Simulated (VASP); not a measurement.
A run of VASP 6.6.1 is set up as follows.

Contents of INCAR:

```
  PREC = Accurate
  ENCUT = 600
  EDIFF = 1E-6
  ISMEAR = -1
  SIGMA = 0.02
  LREAL = F
  LASPH = T
  NELM = 60
  ALGO = Normal
  ISIF = 3
  LWAVE = F
  LCHARG = F
  LDIPOL = T
  IDIPOL = 3
  DIPOL = 0.5 0.5 0.294
  GGA = CA
  IBRION = 2
  NSW = 80
  EDIFFG = -0.005
```

The input KPOINTS:

```
Automatic mesh
0
Gamma
  6 6 1
```

File POSCAR:

```
TePdS
1.0
    4.0131658382      0.0000000000      0.0000000000
   -2.0065829191      3.4755035654      0.0000000000
    0.0000000000      0.0000000000     30.6553102384
Pd S Te
1 1 1
Direct
    0.3333333333      0.6666666667      0.2945200841
    0.6666666667      0.3333333333      0.3333345635
    0.6666666667      0.3333333333      0.2529062969
```

Potentials or basis: VASP PAW LDA potentials, release 64 (Pd, S, Te).

The run is started by

```sh
$ cat potpaw_LDA.64/Pd/POTCAR potpaw_LDA.64/S/POTCAR potpaw_LDA.64/Te/POTCAR > POTCAR
$ mpirun -np 1 vasp_std > vasp.out
```

Problem. Predict the space group after relaxing (to 0.1 Å).

Solution. P3m1 (No. 156).

Problem. What does it give for the band gap on the k mesh?

Solution. 0.24 eV (least direct gap 0.76 eV).

Problem. Predict the relaxed cell.

Solution. a = 3.880 Å, b = 3.880 Å, c = 30.604 Å, α = 90.00°, β = 90.00°, γ = 120.00°.

The path:
| step | energy change (eV) | largest force (eV/Å) | pressure (GPa) | volume (Å³) |
| --- | --- | --- | --- | --- |
| 1 | 0.0000 | 0.7558 | -0.85 | 427.57 |
| 2 | 0.0622 | 2.2538 | 1.39 | 382.19 |
| 3 | -0.0708 | 0.3587 | -0.05 | 407.23 |
| 4 | -0.0857 | 0.1425 | -0.02 | 402.16 |
| 5 | -0.0878 | 0.1191 | 0.01 | 399.15 |
| 6 | -0.0878 | 0.1202 | 0.01 | 399.32 |
| 7 | -0.0885 | 0.0522 | -0.01 | 399.52 |
| 8 | -0.0887 | 0.0369 | -0.03 | 399.66 |
| 9 | -0.0886 | 0.0670 | 0.05 | 398.08 |
| 10 | -0.0888 | 0.0040 | 0.00 | 399.06 |

Caveat: the relaxation moved the vacuum too, so the length across it says nothing of the material; spin-orbit coupling is left out, which moves the levels of the heavy elements.

Time and hardware: the LDA cell relaxation behind this (3 atoms in its input) took 5.7 min of wall time on one MPI rank of AMD EPYC 9R45 (Zen 5). The host was shared, so the time is rough.
